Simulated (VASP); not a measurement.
# Zr (P6_3/mmc) in VASP: single point with PBEsol

Aim: the single point of Zr with PBEsol.

Program: VASP 6.6.1. These are calculated values, not measurements. Logs are shortened: lines on timing, memory, paths and dates and some standing lists are left out, and cuts for length are marked.

### Step 1. The cell of the first run

The structure is hexagonal, space group P6_3/mmc (No. 194). The conventional cell has a = 3.232 Å, b = 3.232 Å, c = 5.147 Å, α = 90.00°, β = 90.00°, γ = 120.00°. Zr (site symmetry -6m2) has 12 Zr at 3.18 to 3.23 Å within 4.2 Å.

### Step 2. Single point, PBEsol

The input, INCAR:

```
SYSTEM = Zr
  PREC = Accurate
  ENCUT = 500
  EDIFF = 1E-6
  ISMEAR = 1
  SIGMA = 0.15
  LREAL = .False.
  LASPH = .True.
  NELM = 120
  ALGO = Normal
  ISIF = 2
  LWAVE = .False.
  LCHARG = .False.
  GGA = PS
  NBANDS = 19
  GGA_COMPAT = .False.
```

The input, KPOINTS:

```
regular mesh
0
Gamma
  9 9 5
  0 0 0
```

The input, POSCAR:

```
Zr
1.0
    3.2320000000      0.0000000000      0.0000000000
   -1.6160000000      2.7989940000      0.0000000000
    0.0000000000      0.0000000000      5.1470000000
Zr
2
Direct
    0.3333333333      0.6666666667      0.2500000000
    0.6666666667      0.3333333333      0.7500000000
```

Potentials or basis: VASP PAW PBE potentials, release 64 (Zr_sv).

On the command line:

```sh
cat potpaw_PBE.64/Zr_sv/POTCAR > POTCAR
mpirun -np 1 vasp_std > vasp.out
```

OUTCAR:

```text
SYSTEM = Zr
   PREC = Accurate
   ENCUT = 500
   EDIFF = 1E-6
   ISMEAR = 1
   LREAL = .False.
   LASPH = .True.
   NELM = 120
   ISIF = 2
   GGA = PS

 ion  position               nearest neighbor table
   1  0.333  0.667  0.250-   2 3.18   2 3.18   2 3.18   2 3.18   2 3.18   2 3.18
   2  0.667  0.333  0.750-   1 3.18   1 3.18   1 3.18   1 3.18   1 3.18   1 3.18

  LATTYP: Found a hexagonal cell.
 ALAT       =     3.2320000000
 C/A-ratio  =     1.5925123762

  Lattice vectors:

 A1 = (   3.2320000000,   0.0000000000,   0.0000000000)
 A2 = (  -1.6160000000,   2.7989940000,   0.0000000000)
 A3 = (   0.0000000000,   0.0000000000,   5.1470000000)

Analysis of symmetry for initial positions (statically):
=====================================================================
 Subroutine PRICEL returns:
 Original cell was already a primitive cell.

 Routine SETGRP: Setting up the symmetry group for a
 hexagonal supercell.

 Subroutine GETGRP returns: Found 24 space group operations
 (whereof 12 operations were pure point group operations)
 out of a pool of 24 trial point group operations.

The static configuration has the point symmetry D_3d.
 The point group associated with its full space group is D_6h.

Analysis of symmetry for dynamics (positions and initial velocities):
=====================================================================
 Subroutine PRICEL returns:
 Original cell was already a primitive cell.

 Routine SETGRP: Setting up the symmetry group for a
 hexagonal supercell.

 Subroutine GETGRP returns: Found 24 space group operations
 (whereof 12 operations were pure point group operations)
 out of a pool of 24 trial point group operations.

The dynamic configuration has the point symmetry D_3d.
 The point group associated with its full space group is D_6h.

 Subroutine INISYM returns: Found 24 space group operations
 (whereof 12 operations are pure point group operations),
 and found     1 'primitive' translations

----------------------------------------------------------------------------------------

                                     Primitive cell

  volume of cell :      46.5616

  direct lattice vectors                    reciprocal lattice vectors
     3.232000000  0.000000000  0.000000000     0.309405941  0.178635610  0.000000000
    -1.616000000  2.798994000  0.000000000     0.000000000  0.357271220  0.000000000
     0.000000000  0.000000000  5.147000000     0.000000000  0.000000000  0.194287935

  length of vectors
     3.232000000  3.231999909  5.147000000     0.357271210  0.357271220  0.194287935

  position of ions in fractional coordinates (direct lattice)
     0.333333333  0.666666667  0.250000000
     0.666666667  0.333333333  0.750000000

  ion indices of the primitive-cell ions
   primitive index   ion index
                 1           1
                 2           2

----------------------------------------------------------------------------------------

 KPOINTS: regular mesh

Automatic generation of k-mesh.
 Grid dimensions read from file:
 generate k-points for:    9    9    5

 Generating k-lattice:

  Cartesian coordinates                     Fractional coordinates (reciprocal lattice)
     0.034378438  0.019848401  0.000000000     0.111111111  0.000000000  0.000000000
     0.000000000  0.039696802  0.000000000     0.000000000  0.111111111  0.000000000
     0.000000000  0.000000000  0.038857587     0.000000000  0.000000000  0.200000000

  Length of vectors
     0.039696801  0.039696802  0.038857587

  Shift w.r.t. Gamma in fractional coordinates (k-lattice)
     0.000000000  0.000000000  0.000000000

 Subroutine IBZKPT returns following result:
 ===========================================

 Found     36 irreducible k-points:

 Following reciprocal coordinates:
            Coordinates               Weight
  0.000000  0.000000  0.000000      1.000000
  0.111111  0.000000  0.000000      6.000000
  0.222222 -0.000000  0.000000      6.000000
  0.333333  0.000000  0.000000      6.000000
  0.444444 -0.000000  0.000000      6.000000
  0.111111  0.111111  0.000000      6.000000
[... 16 lines left out ...]
  0.333333  0.222222  0.200000     24.000000
  0.333333  0.333333  0.200000      4.000000
 [... further k-points ...]
   k-points           NKPTS =     36   k-points in BZ     NKDIM =     36   number of bands    NBANDS=     19
   number of dos      NEDOS =    301   number of ions     NIONS =      2
   total plane-waves  NPLWV =  23040
   dimension x,y,z NGX =    24 NGY =   24 NGZ =   40
   dimension x,y,z NGXF=    48 NGYF=   48 NGZF=   80
   ions per type =               2
   NGX,Y,Z   is equivalent  to a cutoff of  12.34, 12.34, 12.92 a.u.
   NGXF,Y,Z  is equivalent  to a cutoff of  24.69, 24.69, 25.84 a.u.
 SYSTEM =  Zr
   PREC   = accura    normal or accurate (medium, high low for compatibility)
   ISTART =      0    job   : 0-new  1-cont  2-samecut
   ICHARG =      2    charge: 1-file 2-atom 10-const
   ISPIN  =      1    spin polarized calculation?
   LNONCOLLINEAR =      F non collinear calculations
   LSORBIT =      F    spin-orbit coupling
   LASPH  =      T    aspherical Exc in radial PAW
   ENCUT  =  500.0 eV  36.75 Ry    6.06 a.u.   5.89  5.89  9.38*2*pi/ulx,y,z
   NELM   =    120;   NELMIN=  2; NELMDL= -5     # of ELM steps
   EDIFF  = 0.1E-05   stopping-criterion for ELM
   LREAL  =      F    real-space projection
   EDIFFG = 0.1E-04   stopping-criterion for IOM
   NSW    =      0    number of steps for IOM
   IBRION =     -1    ionic relax: 0-MD 1-quasi-New 2-CG
   NFREE  =      0    steps in history (QN), initial steepest desc. (CG)
   ISIF   =      2    stress and relaxation
   ISYM   =      2    0-nonsym 1-usesym 2-fastsym
   POTIM  = 0.5000    time-step for ionic-motion
   TEBEG  =    0.0;   TEEND  =   0.0 temperature during run
   PSTRESS=    0.0 pullay stress
   NELECT =      24.0000    total number of electrons
   NUPDOWN=      -1.0000    fix difference up-down
   EMIN   =  10.00;   EMAX   =-10.00  energy-range for DOS
   EFERMI =   0.00;   METHOD = LEGACY
   ISMEAR =     1;   SIGMA  =   0.15  broadening in eV -4-tet -1-fermi 0-gaus
   EFERMI_NEDOS =   21; number of points for ismear=-14 and -15
   IALGO  =     38    algorithm
   IMIX   =      4    mixing-type and parameters
     AMIX     =   0.40;   BMIX     =  1.00
     AMIX_MAG =   1.60;   BMIX_MAG =  1.00
  volume/ion in A,a.u.               =      23.28       157.11
  Fermi-wavevector in a.u.,A,eV,Ry     =   1.312611  2.480475 23.442130  1.722948
  Thomas-Fermi vector in A             =   2.442991
   LORBIT       =      0    0 simple, 1 ext, 2 COOP (PROOUT), +10 PAW based schemes
   GGA     = PS    functional components
   LHFCALC =     F    Hartree Fock is set to
   AEXX    =    0.0000 exact exchange contribution
   IVDW    =     0    specifies the selected vdW correction
   LEPSILON=     F    determine dielectric tensor
   LRPA    =     F    only Hartree local field effects (RPA)
 non-spin polarized calculation
 Methfessel and Paxton  Order N= 1 SIGMA  =   0.15
  energy-cutoff  :      500.00
  volume of cell :       46.56
 maximum number of plane-waves:      1192
 NGX is ok and might be reduce to    24

 number of electron      24.0000000 magnetization

 Free energy of the ion-electron system (eV)
  ---------------------------------------------------
  ext. energy  EPLUGINS =         0.00000000
  ---------------------------------------------------
  free energy    TOTEN  =       -18.15072695 eV

  energy without entropy =      -18.14957592  energy(sigma->0) =      -18.15034327

 E-fermi :   8.8941     XC(G=0): -11.2027

 val. band max:        8.8912327744   @ k =   0.0000   0.0000   0.4000
 cond. band min:       8.8999366918   @ k =   0.1111   0.0000   0.4000
 fundamental gap:      0.0087039173
 Fermi energy:         8.8940692845

 k-point     1 :       0.0000    0.0000    0.0000
  band No.  band energies     occupation
      1     -39.8749      2.00000
      2     -39.7187      2.00000
      3     -18.4289      2.00000
      4     -17.5500      2.00000
      5     -17.5500      2.00000
      6     -17.4110      2.00000
[... 11 lines left out ...]
     18      10.9907     -0.00000
     19      13.3057      0.00000

 k-point     2 :       0.1111    0.0000    0.0000
  band No.  band energies     occupation
      1     -39.8609      2.00000
      2     -39.7130      2.00000
      3     -18.3911      2.00000
      4     -17.6325      2.00000
      5     -17.5769      2.00000
      6     -17.4920      2.00000
[... 11 lines left out ...]
     18      10.7152     -0.00000
     19      13.5111      0.00000

 k-point     3 :       0.2222   -0.0000    0.0000
  band No.  band energies     occupation
      1     -39.8242      2.00000
      2     -39.6998      2.00000
      3     -18.2870      2.00000
      4     -17.8412      2.00000
      5     -17.6986      2.00000
      6     -17.6415      2.00000
[... 11 lines left out ...]
     18      11.5627     -0.00000
     19      13.8510      0.00000

 k-point     4 :       0.3333    0.0000    0.0000
  band No.  band energies     occupation
      1     -39.7785      2.00000
      2     -39.6884      2.00000
      3     -18.1436      2.00000
      4     -18.0771      2.00000
      5     -17.9196      2.00000
      6     -17.7109      2.00000
[... 407 lines left out ...]
     18      13.5262      0.00000
     19      14.4340      0.00000

 k-point    23 :       0.3333    0.2222    0.2000
  band No.  band energies     occupation
      1     -39.7207      2.00000
      2     -39.6921      2.00000
      3     -18.1918      2.00000
      4     -18.1023      2.00000
      5     -17.9444      2.00000
      6     -17.7907      2.00000
[... 11 lines left out ...]
     18      13.9415      0.00000
     19      15.3371      0.00000

 k-point    24 :       0.3333    0.3333    0.2000
  band No.  band energies     occupation
      1     -39.7014      2.00000
      2     -39.7014      2.00000
      3     -18.0873      2.00000
      4     -18.0790      2.00000
      5     -18.0790      2.00000
      6     -17.8242      2.00000
[... 11 lines left out ...]
     18      13.2806      0.00000
     19      15.5565      0.00000

 [... further k-points ...]

------------------------ aborting loop because EDIFF is reached ----------------------------------------

  FORCE on cell =-STRESS in cart. coord.  units (eV):
  Direction    XX          YY          ZZ          XY          YZ          ZX
  --------------------------------------------------------------------------------------
  -------------------------------------------------------------------------------------
  Total       -1.0254591     -1.0254590     -0.7412270      0.0000000      0.0000000      0.0000000
  in kB      -35.2859191    -35.2859165    -25.5055295      0.0000000      0.0000000      0.0000000
  external PRESSURE =     -32.0257884 kB  Pullay stress =       0.0000000 kB

 VOLUME and BASIS-vectors are now :
 -----------------------------------------------------------------------------
  energy-cutoff  :      500.00
  volume of cell :       46.56
      direct lattice vectors                 reciprocal lattice vectors
     3.232000000  0.000000000  0.000000000     0.309405941  0.178635610  0.000000000
    -1.616000000  2.798994000  0.000000000     0.000000000  0.357271220  0.000000000
     0.000000000  0.000000000  5.147000000     0.000000000  0.000000000  0.194287935

 POSITION                                       TOTAL-FORCE (eV/Angst)
 -----------------------------------------------------------------------------------
     -0.00000      1.86600      1.28675        -0.000000      0.000000      0.000000
      1.61600      0.93300      3.86025         0.000000     -0.000000      0.000000
 -----------------------------------------------------------------------------------
    total drift:                               -0.000000      0.000000     -0.000000

  FREE ENERGIE OF THE ION-ELECTRON SYSTEM (eV)
  ---------------------------------------------------
  free  energy   TOTEN  =       -18.1507269517 eV

  energy  without entropy=      -18.1495759185  energy(sigma->0) =      -18.15034327
```

It took 15 s on 1 thread of Intel Xeon (Emerald Rapids), shared host; peak memory 0.17 GiB.

What came out:

```yaml
Free_energy: -18.1507 eV
Pressure: -3.2 GPa
Band_gap_on_the_k_mesh: zero (bands 12 and 13 overlap by 1.11 eV)
```

Levels at points of the mesh, in eV from the Fermi level:
| k point | band 8 | band 9 | band 10 | band 11 | band 12 | band 13 | band 14 | band 15 | band 16 | band 17 |
| --- | --- | --- | --- | --- | --- | --- | --- | --- | --- | --- |
| (0.00, 0.00, 0.00) | -26.30 | -5.70 | -3.07 | 0.83 | 0.83 | 0.98 | 1.16 | 1.52 | 1.52 | 2.10 |

Caveat: the cell stands under tension; the PAW data sets were made with another functional, which shifts forces and pressure a little.
